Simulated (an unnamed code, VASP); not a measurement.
# Pt: VASP beside the unnamed code

```
CELL_PARAMETERS angstrom
0.00000 1.96997 1.96997
1.96997 0.00000 1.96997
1.96997 1.96997 0.00000
ATOMIC_POSITIONS crystal
Pt 0.00000 0.00000 0.00000
```

Alike in both runs: functional r2SCAN; k mesh 18 × 18 × 18; occupations gaussian, width 0.1 eV; no spin polarisation.

The unnamed code relaxed the structure, and its values are those at the end. VASP's run is a single point on that final structure, the one shown.

|  | VASP | unnamed code |
| --- | --- | --- |
| version | VASP 6.6.1 | unnamed code |
| potentials or method | VASP PAW PBE potentials, release 64 (Pt) | scalar-relativistic, plane waves, PAW |
| plane-wave cutoff (eV) | 550 | 500 |
| valence electrons in the cell | 10 | 18 |

```csv
,VASP,unnamed code,unnamed code less VASP
gap on the k mesh at the Fermi level (eV),none,none,-
pressure (GPa),0.8,0.0,-0.77
```

VASP's potentials were made for PBE, not for r2SCAN. A gap of «none» marks a metal or a gap that the smearing closes. VASP's potentials hold 10 valence electrons a cell and the unnamed code's 18, so a difference there can come from the potentials and not from the codes.

Spin-orbit coupling is off throughout.

How long it took:

- unnamed code: 3.6 s of wall time on 4 threads of an AMD EPYC 9R45 (Zen 5), started by `dft run input.yaml --threads 4 --pin off --max-ram 10240MiB --backend cpu --events-out ev --progress --plain --runs-dir out`.

Each time is that of a single run on a shared host, so it is rough. The unnamed code's time covers its whole relaxation, of 5 steps. The unnamed code was a development build. These times show the scale of the cost.
